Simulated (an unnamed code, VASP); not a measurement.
# Two plane-wave programs on ScSi3C4

The input INCAR:

```
ALGO = Normal
EDIFF = 1E-6
ENCUT = 520
GGA = PE
ISIF = 2
ISMEAR = 0
LASPH = T
LCHARG = F
LREAL = F
LWAVE = F
NBANDS = 30
NELM = 60
PREC = Accurate
SIGMA = 0.1
```

Contents of KPOINTS:

```
k-points
0
Gamma
  4 4 4
```

The input POSCAR:

```
ScSi3C4
1.0
    4.9162843600      0.0000000000      0.0000000000
    0.0000000000      4.9162843600      0.0000000000
    0.0000000000      0.0000000000      4.9162843600
Sc Si C
1 3 4
Direct
    0.0000000000      0.0000000000      0.0000000000
    0.0000000000      0.5000000000      0.5000000000
    0.5000000000      0.0000000000      0.5000000000
    0.5000000000      0.5000000000      0.0000000000
    0.2626802000      0.2626802000      0.2626802000
    0.7373198000      0.7373198000      0.2626802000
    0.2626802000      0.7373198000      0.7373198000
    0.7373198000      0.2626802000      0.7373198000
```

Input for the unnamed code:

```yaml
crystal:
  lattice:
    - [4.91628436, 0.0, 0.0]
    - [0.0, 4.91628436, 0.0]
    - [0.0, 0.0, 4.91628436]
  atoms:
    - { symbol: Sc, position: [0.0, 0.0, 0.0] }
    - { symbol: Si, position: [0.0, 0.5, 0.5] }
    - { symbol: Si, position: [0.5, 0.0, 0.5] }
    - { symbol: Si, position: [0.5, 0.5, 0.0] }
    - { symbol: C, position: [0.2626802, 0.2626802, 0.2626802] }
    - { symbol: C, position: [0.7373198, 0.7373198, 0.2626802] }
    - { symbol: C, position: [0.2626802, 0.7373198, 0.7373198] }
    - { symbol: C, position: [0.7373198, 0.2626802, 0.7373198] }
basis:
  ecutwfc: 420
kpoints:
  mp_grid: { grid: [4, 4, 4] }
hamiltonian:
  xc: pbe
scf:
  occupations: { method: gaussian, width: 0.1 }
  lower_state_search: "off"
output:
  forces: true
  stress: true
  eigenvalues: true
```

Change from the starting cell: species swapped into the Zn3CdS4 type (P-43m, No. 215).

Alike in both runs: task single point; functional PBE; k mesh 4 × 4 × 4; occupations gaussian, width 0.1 eV; no spin polarisation.

|  | VASP | unnamed code |
| --- | --- | --- |
| version | VASP 6.6.1 | unnamed code |
| potentials or method | VASP PAW PBE potentials, release 64 (Sc_sv, Si, C) | scalar-relativistic, plane waves, PAW |
| plane-wave cutoff (eV) | 520 | 420 |
| valence electrons in the cell | 39 | 39 |

```csv
,VASP,unnamed code,unnamed code less VASP
gap on the k mesh at the Fermi level (eV),none,none,-
pressure (GPa),-24.5,-24.6,-0.12
rms of the force components (eV/Å),0.390,0.380,-0.0100
```

Atom by atom the forces differ by 0.010 eV/Å (rms over components). A gap of «none» marks a metal or a gap that the smearing closes.

Run times:

- unnamed code: 3 s of wall time on 1 thread of an Arm Neoverse V2, started by `dft run input.yaml --threads 1 --pin off --max-ram 2048MiB --backend cpu --events-out ev --progress --plain --runs-dir out`.

Each time is that of a single run on a host shared with other jobs, which can slow it. A time includes anything else that the run computed. The unnamed code was a development build.
